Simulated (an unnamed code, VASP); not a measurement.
**Sn3Te: VASP beside the unnamed code**

INCAR

```
SYSTEM = Sn3Te
ALGO = Normal
EDIFF = 1E-7
EDIFFG = -0.04
ENCUT = 600
GGA = PE
IBRION = 2
ISIF = 3
ISMEAR = 0
LASPH = .True.
LCHARG = .False.
LREAL = .False.
LWAVE = .False.
NELM = 100
NSW = 90
PREC = Accurate
SIGMA = 0.1
```

KPOINTS

```
k-points
0
Gamma
  4 4 4
  0 0 0
```

POSCAR

```
Sn3Te
1.0
    4.4409959600      0.0000000000      0.0000000000
    0.0000000000      4.4409959600      0.0000000000
    0.0000000000      0.0000000000      7.2579952100
Sn Te
3 1
Direct
    0.0000000000      0.0000000000      0.0000000000
    0.0000000000      0.5000000000      0.5899003000
    0.5000000000      0.0000000000      0.4100997000
    0.5000000000      0.5000000000      0.0000000000
```

Input for the unnamed code:

```yaml
crystal:
  lattice:
    - [4.44099596, 0.0, 0.0]
    - [0.0, 4.44099596, 0.0]
    - [0.0, 0.0, 7.25799521]
  atoms:
    - { symbol: Sn, position: [0.0, 0.0, 0.0] }
    - { symbol: Sn, position: [0.0, 0.5, 0.5899003] }
    - { symbol: Sn, position: [0.5, 0.0, 0.4100997] }
    - { symbol: Te, position: [0.5, 0.5, 0.0] }
basis:
  ecutwfc: 420
kpoints:
  mp_grid: { grid: [4, 4, 4] }
hamiltonian:
  xc: pbe
scf:
  occupations: { method: gaussian, width: 0.1 }
  lower_state_search: "off"
output:
  forces: true
  stress: true
  eigenvalues: true
relax:
  adjacent_minimum: "off"
  f_tol: 0.04
  max_steps: 70
  cell: { stress_tol: 0.4 }
```

Alike in both runs: task relaxation of cell and atoms; functional PBE; k mesh 4 × 4 × 4; occupations gaussian, width 0.1 eV; no spin polarisation.

|  | VASP | unnamed code |
| --- | --- | --- |
| version | VASP 6.6.1 | unnamed code |
| potentials or method | VASP PAW PBE potentials, release 64 (Sn_d, Te), cutoff 600 eV | scalar-relativistic, plane waves, PAW |
| valence electrons in the cell | 48 | 58 |

```tsv
	VASP	unnamed code	unnamed code less VASP
gap on the k mesh at the Fermi level, each at its own relaxed structure (eV)	none	none	-
relaxed volume (Å³/atom)	29.20	29.18	-0.025
relaxed cell length with the largest relative difference (Å)	5.785	5.770	-0.0150
```

A gap of «none» marks a metal or a gap that the smearing closes. VASP's potentials hold 48 valence electrons a cell and the unnamed code's 58, so a difference there can come from the potentials and not from the codes.

Neither program's run includes spin-orbit coupling. Noted on VASP's run: the volume moved by over 15 %.

Cost of the runs:

|  | VASP | unnamed code |
| --- | --- | --- |
| wall time | not given | 135 s |
| run on | 1 core | 1 thread |
| processor | AMD EPYC 9R45 (Zen 5) | AMD EPYC (Zen 3) |
| launch command | `mpirun -np 1 vasp_std > vasp.out` | `dft run input.yaml --threads 1 --pin off --max-ram 2560MiB --backend cpu --events-out ev --progress --plain --runs-dir out` |

Each time is that of a single run on a host shared with other jobs, which can slow it. The unnamed code's time covers its whole relaxation, of 10 steps. The unnamed code was a development build.
